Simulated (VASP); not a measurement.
# BPt16 (a cell with a defect) in VASP: single point with PBE

Aim: the single point of BPt16 (a cell with a defect) with PBE.

Everything below comes from runs of VASP 6.6.1. Logs are shortened: lines on timing, memory, paths and dates and some standing lists are left out, and cuts for length are marked.

### 1 The cell of the first run

The cell holds a defect, 17 atoms: a = 6.875 Å, b = 6.875 Å, c = 6.875 Å, α = 109.47°, β = 109.47°, γ = 109.47°.

### 2 Single point, PBE

Contents of INCAR:

```
SYSTEM = BPt16
PREC = Accurate ; ENCUT = 420
EDIFF = 1E-6 ; ISMEAR = 1
SIGMA = 0.1 ; LREAL = .False.
LASPH = .True. ; NELM = 120
ALGO = Normal ; ISIF = 2
LWAVE = .False. ; LCHARG = .True.
GGA = PE ; LELF = .True.
LVHAR = .True. ; NBANDS = 96
GGA_COMPAT = .False.
```

Contents of KPOINTS:

```
Automatic mesh
0
Gamma
  3 3 3
  0 0 0
```

Contents of POSCAR:

```
BPt16
1.0
   -3.9695467000      3.9695467000      3.9695467000
    3.9695467000     -3.9695467000      3.9695467000
    3.9695467000      3.9695467000     -3.9695467000
Pt B
16 1
Direct
    0.0388451155      0.0327634387      0.0325401135
   -0.0007086451      0.2341361798      0.7406834387
   -0.0093888554      0.4876296077      0.4873488451
   -0.0007327033      0.7409036150      0.2338702805
    0.2419646556     -0.0074058834      0.7406067297
    0.2528902104      0.2468677343      0.5025804332
    0.2529079706      0.5027985941      0.2466670817
    0.2420246120      0.7408418951     -0.0075652215
    0.4919260680     -0.0175802189      0.4857494182
    0.5091155622      0.2482306103      0.2479421643
    0.4919430725      0.4859677051     -0.0178543056
    0.4677672642      0.7411802209      0.7409592889
    0.7468721806     -0.0056210448      0.2351545581
    0.7468575694      0.2353991704     -0.0060034563
    0.7472814213      0.4562604088      0.7407658159
    0.7472402327      0.7411247990      0.4558962614
    0.7589592031      0.7474725011      0.7470628825
```

Potentials or basis: VASP PAW PBE potentials, release 64 (Pt, B).

Launch:

```
> cat potpaw_PBE.64/Pt/POTCAR potpaw_PBE.64/B/POTCAR > POTCAR
> mpirun -np 1 vasp_std > vasp.out
```

OUTCAR:

```text
SYSTEM = BPt16
   PREC = Accurate
   ENCUT = 420
   EDIFF = 1E-6
   ISMEAR = 1
   LREAL = .False.
   LASPH = .True.
   NELM = 120
   ISIF = 2
   GGA = PE

 ion  position               nearest neighbor table
   1  0.039  0.033  0.033-  17 1.95   7 2.64   6 2.64  10 2.64   4 2.78   2 2.79  13 2.79  14 2.79
                             5 2.79   8 2.80  12 3.21  15 3.24  16 3.24
   2  0.999  0.234  0.741-  15 2.66   5 2.72   6 2.76  11 2.77  16 2.78   1 2.79  14 2.84  13 2.84
                             7 2.84   8 2.85   3 2.85   9 2.85
   3  0.991  0.488  0.487-  12 2.68  10 2.70  13 2.77  14 2.77  15 2.80  16 2.80   7 2.83   6 2.83
                             5 2.83   8 2.84   4 2.85   2 2.85
   4  0.999  0.741  0.234-  16 2.66   8 2.72   7 2.76   9 2.77  15 2.78   1 2.78  14 2.84  13 2.84
                             6 2.84   3 2.85   5 2.85  11 2.85
   5  0.242  0.993  0.741-  12 2.68   2 2.72   6 2.76  11 2.77  16 2.79   1 2.79   8 2.83   9 2.83
                             3 2.83  14 2.84   4 2.85  10 2.85
   6  0.253  0.247  0.503-   1 2.64  11 2.69   2 2.76   5 2.76  12 2.78  15 2.79   3 2.83   9 2.83
                             4 2.84  13 2.84  10 2.87   7 2.87
   7  0.253  0.503  0.247-   1 2.64   9 2.69   4 2.76   8 2.76  12 2.78  16 2.79   3 2.83  11 2.83
                             2 2.84  14 2.84  10 2.87   6 2.87
   8  0.242  0.741  0.992-  12 2.68   4 2.72   7 2.76   9 2.77  15 2.79   1 2.80   5 2.83  11 2.83
                            13 2.83   3 2.84   2 2.85  10 2.85
   9  0.492  0.982  0.486-  15 2.66   7 2.69   4 2.77   8 2.77  12 2.79  16 2.80   6 2.83  10 2.83
                             5 2.83  13 2.84   2 2.85  14 2.85
  10  0.509  0.248  0.248-   1 2.64   3 2.70  13 2.76  14 2.76  15 2.78  16 2.78  11 2.83   9 2.83
                             5 2.85   8 2.85   7 2.87   6 2.87
  11  0.492  0.486  0.982-  16 2.66   6 2.69   2 2.77   5 2.77  12 2.79  15 2.80   7 2.83  10 2.83
                             8 2.83  14 2.84   4 2.85  13 2.85
  12  0.468  0.741  0.741-  17 1.97   5 2.68   8 2.68   3 2.68  13 2.78  14 2.78   7 2.78   6 2.78
                            11 2.79   9 2.79  15 3.17  16 3.17   1 3.21
  13  0.747  0.994  0.235-  16 2.66  14 2.71  10 2.76   3 2.77  12 2.78   1 2.79   8 2.83   9 2.84
                             2 2.84   4 2.84   6 2.84  11 2.85
  14  0.747  0.235  0.994-  15 2.66  13 2.71  10 2.76   3 2.77  12 2.78   1 2.79   5 2.84  11 2.84
                             4 2.84   2 2.84   7 2.84   9 2.85
  15  0.747  0.456  0.741-  17 1.96   9 2.66   2 2.66  14 2.66  10 2.78   4 2.78   6 2.79   8 2.79
                            11 2.80   3 2.80  12 3.17  16 3.20   1 3.24
  16  0.747  0.741  0.456-  17 1.96  11 2.66   4 2.66  13 2.66  10 2.78   2 2.78   7 2.79   5 2.79
                             9 2.80   3 2.80  12 3.17  15 3.20   1 3.24
  17  0.759  0.747  0.747-   1 1.95  16 1.96  15 1.96  12 1.97

  LATTYP: Found a body centered cubic cell.
 ALAT       =     7.9390934000

  Lattice vectors:

 A1 = (  -3.9695467000,   3.9695467000,   3.9695467000)
 A2 = (   3.9695467000,  -3.9695467000,   3.9695467000)
 A3 = (   3.9695467000,   3.9695467000,  -3.9695467000)

Analysis of symmetry for initial positions (statically):
=====================================================================
 Subroutine PRICEL returns:
 Original cell was already a primitive cell.

 Routine SETGRP: Setting up the symmetry group for a
 body centered cubic supercell.

 Subroutine GETGRP returns: Found  1 space group operations
 (whereof  1 operations were pure point group operations)
 out of a pool of 48 trial point group operations.

The static configuration has the point symmetry C_1 .

Analysis of symmetry for dynamics (positions and initial velocities):
=====================================================================
 Subroutine PRICEL returns:
 Original cell was already a primitive cell.

 Routine SETGRP: Setting up the symmetry group for a
 body centered cubic supercell.

 Subroutine GETGRP returns: Found  1 space group operations
 (whereof  1 operations were pure point group operations)
 out of a pool of 48 trial point group operations.

The dynamic configuration has the point symmetry C_1 .

 Subroutine INISYM returns: Found  1 space group operations
 (whereof  1 operations are pure point group operations),
 and found     1 'primitive' translations

----------------------------------------------------------------------------------------

                                     Primitive cell

  volume of cell :     250.1974

  direct lattice vectors                    reciprocal lattice vectors
    -3.969546700  3.969546700  3.969546700     0.000000000  0.125958967  0.125958967
     3.969546700 -3.969546700  3.969546700     0.125958967  0.000000000  0.125958967
     3.969546700  3.969546700 -3.969546700     0.125958967  0.125958967  0.000000000

  length of vectors
[... 64 lines left out ...]

 Found     14 irreducible k-points:

 Following reciprocal coordinates:
            Coordinates               Weight
  0.000000  0.000000  0.000000      1.000000
  0.333333  0.000000  0.000000      2.000000
  0.000000  0.333333  0.000000      2.000000
  0.000000  0.000000  0.333333      2.000000
  0.333333  0.000000 -0.333333      2.000000
  0.333333 -0.333333  0.000000      2.000000
  0.000000  0.333333 -0.333333      2.000000
  0.333333  0.333333  0.000000      2.000000
  0.000000  0.333333  0.333333      2.000000
  0.333333  0.000000  0.333333      2.000000
 -0.333333 -0.333333 -0.333333      2.000000
 -0.333333  0.333333  0.333333      2.000000
  0.333333 -0.333333  0.333333      2.000000
  0.333333  0.333333 -0.333333      2.000000
   k-points           NKPTS =     14   k-points in BZ     NKDIM =     14   number of bands    NBANDS=     96
   number of dos      NEDOS =    301   number of ions     NIONS =     17
   total plane-waves  NPLWV = 110592
   dimension x,y,z NGX =    48 NGY =   48 NGZ =   48
   dimension x,y,z NGXF=    96 NGYF=   96 NGZF=   96
   ions per type =              16   1
   NGX,Y,Z   is equivalent  to a cutoff of  11.61, 11.61, 11.61 a.u.
   NGXF,Y,Z  is equivalent  to a cutoff of  23.21, 23.21, 23.21 a.u.
 SYSTEM =  BPt16
   PREC   = accura    normal or accurate (medium, high low for compatibility)
   ISTART =      0    job   : 0-new  1-cont  2-samecut
   ICHARG =      2    charge: 1-file 2-atom 10-const
   ISPIN  =      1    spin polarized calculation?
   LNONCOLLINEAR =      F non collinear calculations
   LSORBIT =      F    spin-orbit coupling
   LASPH  =      T    aspherical Exc in radial PAW
   ENCUT  =  420.0 eV  30.87 Ry    5.56 a.u.  11.49 11.49 11.49*2*pi/ulx,y,z
   NELM   =    120;   NELMIN=  2; NELMDL= -5     # of ELM steps
   EDIFF  = 0.1E-05   stopping-criterion for ELM
   LREAL  =      F    real-space projection
   EDIFFG = 0.1E-04   stopping-criterion for IOM
   NSW    =      0    number of steps for IOM
   IBRION =     -1    ionic relax: 0-MD 1-quasi-New 2-CG
   NFREE  =      0    steps in history (QN), initial steepest desc. (CG)
   ISIF   =      2    stress and relaxation
   ISYM   =      2    0-nonsym 1-usesym 2-fastsym
   POTIM  = 0.5000    time-step for ionic-motion
   TEBEG  =    0.0;   TEEND  =   0.0 temperature during run
   PSTRESS=    0.0 pullay stress
   NELECT =     163.0000    total number of electrons
   NUPDOWN=      -1.0000    fix difference up-down
   EMIN   =  10.00;   EMAX   =-10.00  energy-range for DOS
   EFERMI =   0.00;   METHOD = LEGACY
   ISMEAR =     1;   SIGMA  =   0.10  broadening in eV -4-tet -1-fermi 0-gaus
   EFERMI_NEDOS =   21; number of points for ismear=-14 and -15
   IALGO  =     38    algorithm
   IMIX   =      4    mixing-type and parameters
     AMIX     =   0.40;   BMIX     =  1.00
     AMIX_MAG =   1.60;   BMIX_MAG =  1.00
  volume/ion in A,a.u.               =      14.72        99.32
  Fermi-wavevector in a.u.,A,eV,Ry     =   1.419198  2.681896 27.403823  2.014124
  Thomas-Fermi vector in A             =   2.540244
   LORBIT       =      0    0 simple, 1 ext, 2 COOP (PROOUT), +10 PAW based schemes
   GGA     = PE    functional components
   LHFCALC =     F    Hartree Fock is set to
   AEXX    =    0.0000 exact exchange contribution
   IVDW    =     0    specifies the selected vdW correction
   LEPSILON=     F    determine dielectric tensor
   LRPA    =     F    only Hartree local field effects (RPA)
 non-spin polarized calculation
 Methfessel and Paxton  Order N= 1 SIGMA  =   0.10
  energy-cutoff  :      420.00
  volume of cell :      250.20
 maximum number of plane-waves:      4897
 NGX is ok and might be reduce to    48

 number of electron     162.9999998 magnetization

 Free energy of the ion-electron system (eV)
  ---------------------------------------------------
  ext. energy  EPLUGINS =         0.00000000
  ---------------------------------------------------
  free energy    TOTEN  =      -103.47853556 eV

  energy without entropy =     -103.47343403  energy(sigma->0) =     -103.47683505

 E-fermi :  11.0233     XC(G=0): -13.3787

 val. band max:       10.9830144209   @ k =   0.3333   0.3333   0.0000
 cond. band min:      11.0252694539   @ k =   0.0000   0.0000   0.0000
 fundamental gap:      0.0422550330
 Fermi energy:        11.0232787931

 k-point     1 :       0.0000    0.0000    0.0000
  band No.  band energies     occupation
      1       0.3381      2.00000
      2       2.6869      2.00000
      3       3.8261      2.00000
      4       3.8372      2.00000
      5       3.8486      2.00000
      6       4.5193      2.00000
[... 1333 lines left out ...]
     92      14.4029      0.00000
     93      14.4206      0.00000
 [bands above 93 left out]

------------------------ aborting loop because EDIFF is reached ----------------------------------------

  FORCE on cell =-STRESS in cart. coord.  units (eV):
  Direction    XX          YY          ZZ          XY          YZ          ZX
  --------------------------------------------------------------------------------------
  -------------------------------------------------------------------------------------
  Total       19.5571082     19.5209782     19.5183009      0.8779796      0.0624533      0.8540900
  in kB      125.2369500    125.0055861    124.9884415      5.6222777      0.3999295      5.4692965
  external PRESSURE =     125.0769925 kB  Pullay stress =       0.0000000 kB

 VOLUME and BASIS-vectors are now :
 -----------------------------------------------------------------------------
  energy-cutoff  :      420.00
  volume of cell :      250.20
      direct lattice vectors                 reciprocal lattice vectors
    -3.969546700  3.969546700  3.969546700     0.000000000  0.125958967  0.125958967
     3.969546700 -3.969546700  3.969546700     0.125958967  0.000000000  0.125958967
     3.969546700  3.969546700 -3.969546700     0.125958967  0.125958967  0.000000000

 POSITION                                       TOTAL-FORCE (eV/Angst)
 -----------------------------------------------------------------------------------
      0.10503      0.15331      0.15508         0.011379      0.034269      0.033914
     -0.09714      5.97750      1.95597        -0.003649      0.011539      0.022507
     -0.06205      3.93116      3.93339         0.007432      0.004723      0.004638
     -0.09723      1.95395      5.97933        -0.005205      0.021418      0.012670
      5.91953     -0.03979      1.96077         0.012974      0.001564      0.018504
      1.97111      2.01892     -0.01120        -0.005187      0.000155      0.014597
[... 9 lines left out ...]
      1.78543      1.83398      4.09843        -0.052274     -0.044890      0.069849
      2.91990      3.01110      3.01435        -0.002359     -0.107482     -0.113870
 -----------------------------------------------------------------------------------
    total drift:                                0.000050      0.000058      0.000069

  FREE ENERGIE OF THE ION-ELECTRON SYSTEM (eV)
  ---------------------------------------------------
  free  energy   TOTEN  =      -103.4785355594 eV

  energy  without entropy=     -103.4734340315  energy(sigma->0) =     -103.47683505
```

It took 7.7 min on 1 thread of Oxide Virtual Turin-like, shared host; peak memory 0.37 GiB.

What came out:

* Free energy: -103.4785 eV
* Pressure: 12.5 GPa
* Largest force: 0.157 eV/Å
* Band gap on the k mesh: zero (an odd number of electrons rules out a gap without spin polarisation)

Forces on the atoms (eV/Å):
```
Pt   0.011  0.034  0.034
Pt  -0.004  0.012  0.023
Pt   0.007  0.005  0.005
Pt  -0.005  0.021  0.013
Pt   0.013  0.002  0.019
Pt  -0.005  0.000  0.015
Pt  -0.005  0.014  0.001
Pt   0.013  0.017  0.002
Pt  -0.003  0.022  0.008
Pt  -0.004 -0.003 -0.003
Pt  -0.004  0.007  0.023
Pt   0.070 -0.067 -0.068
Pt   0.008  0.011  0.009
Pt   0.011  0.009  0.011
Pt  -0.048  0.070 -0.046
Pt  -0.052 -0.045  0.070
B   -0.002 -0.107 -0.114
```

Levels at points of the mesh, in eV from the Fermi level:
| k point | band 79 | band 80 | band 81 | band 82 | band 83 | band 84 |
| --- | --- | --- | --- | --- | --- | --- |
| (0.00, 0.00, 0.00) | 0.42 | 0.42 | 0.42 | 0.60 | 1.07 | 1.08 |

Caveat: the k points lie up to 0.37 Å⁻¹ apart, too coarse for converged energies and pressures of a metal; spin-orbit coupling is left out, which moves the levels of the heavy elements.

The gap in the log of VASP goes by the Fermi energy; the results here count the filled bands.